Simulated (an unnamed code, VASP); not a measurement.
**KB3H8 in VASP and in the unnamed code**

```
CELL_PARAMETERS angstrom
3.62510 -3.98653 0.00000
3.62510 3.98653 0.00000
0.00000 0.00000 8.04376
ATOMIC_POSITIONS crystal
K 0.66548 0.33452 0.75000
K 0.33452 0.66548 0.25000
B 0.28266 0.71734 0.63831
B 0.71734 0.28266 0.13831
B 0.71734 0.28266 0.36169
B 0.28266 0.71734 0.86169
B 0.09112 0.90888 0.75000
B 0.90888 0.09112 0.25000
H 0.20398 0.51474 0.58715
H 0.79602 0.48526 0.08715
H 0.51474 0.20398 0.41285
H 0.48526 0.79602 0.91285
H 0.79602 0.48526 0.41285
H 0.20398 0.51474 0.91285
H 0.48526 0.79602 0.58715
H 0.51474 0.20398 0.08715
H 0.13876 0.86124 0.57380
H 0.86124 0.13876 0.07380
H 0.86124 0.13876 0.42620
H 0.13876 0.86124 0.92620
H 0.87010 0.85087 0.75000
H 0.12990 0.14913 0.25000
H 0.85087 0.87010 0.25000
H 0.14913 0.12990 0.75000
```

Alike in both runs: functional r2SCAN; k mesh 4 × 4 × 4; occupations fermi-dirac, width 0.02 eV; no spin polarisation.

The unnamed code relaxed the structure, and its values are those at the end. VASP's run is a single point on that final structure, the one shown.

|  | VASP | unnamed code |
| --- | --- | --- |
| version | VASP 6.6.1 | unnamed code |
| potentials or method | VASP PAW PBE potentials, release 64 (K_sv, B, H) | PAW plane waves |
| plane-wave cutoff (eV) | 520 | 500 |
| valence electrons in the cell | 52 | 52 |

```csv
,VASP,unnamed code,unnamed code less VASP
gap on the k mesh at the Fermi level (eV),6.23,6.22,-0.004
pressure (GPa),0.0,0.0,+0.01
rms of the force components (eV/Å),0.014,0.002,-0.0126
```

VASP's potentials were made for PBE, not for r2SCAN.

Cost of the runs:

- unnamed code: 17 s of wall time on 6 threads of an Intel Xeon 6975P-C (Granite Rapids), started by `dft run input.yaml --threads 6 --pin off --max-ram 14336MiB --backend cpu --events-out ev --progress --plain --runs-dir out`.

Each time is that of a single run on a shared host, so it is rough. The unnamed code's time covers its whole relaxation, of 6 steps. The unnamed code was a development build.
